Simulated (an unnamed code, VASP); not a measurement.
## B3C2Br in VASP and in the unnamed code

```
B C Br
1.0
     2.73973    0.00000    0.00000
    -1.36986    2.37268    0.00000
     0.00000    0.00000   11.55405
B C Br
3 2 1
Direct
  0.66667 0.33333 0.36603
  0.33333 0.66667 0.63397
  0.00000 0.00000 0.50000
  0.66667 0.33333 0.62931
  0.33333 0.66667 0.37069
  0.00000 0.00000 0.00000
```

Change from the starting cell: species swapped into the Li3LaBi2 type (P-3m1, No. 164).

Alike in both runs: functional PBE; k mesh 18 × 18 × 4; occupations gaussian, width 0.1 eV; no spin polarisation.

The unnamed code relaxed the structure, and its values are those at the end. VASP's run is a single point on that final structure, the one shown.

```csv
,VASP,unnamed code
version,VASP 6.6.1,unnamed code
potentials or method,"VASP PAW PBE potentials, release 64 (B, C, Br)","scalar-relativistic, plane waves, PAW"
plane-wave cutoff (eV),520,420
valence electrons in the cell,24,24
```

```csv
,VASP,unnamed code,unnamed code less VASP
gap on the k mesh at the Fermi level (eV),none,none,-
pressure (GPa),0.1,0.0,-0.06
```

A gap of «none» marks a metal or a gap that the smearing closes. With one functional, cell and mesh, what is left measures potentials, basis and numerics.

Cost of the runs:

- unnamed code: 114 s of wall time on 1 thread of an Arm Neoverse V2, started by `dft run input.yaml --threads 1 --pin off --max-ram 2560MiB --backend cpu --events-out ev --progress --plain --runs-dir out`.

Each run was timed once on a host shared with other jobs, which can slow it. The unnamed code's time covers its whole relaxation, of 13 steps. The unnamed code was a development build. These times show the scale of the cost.
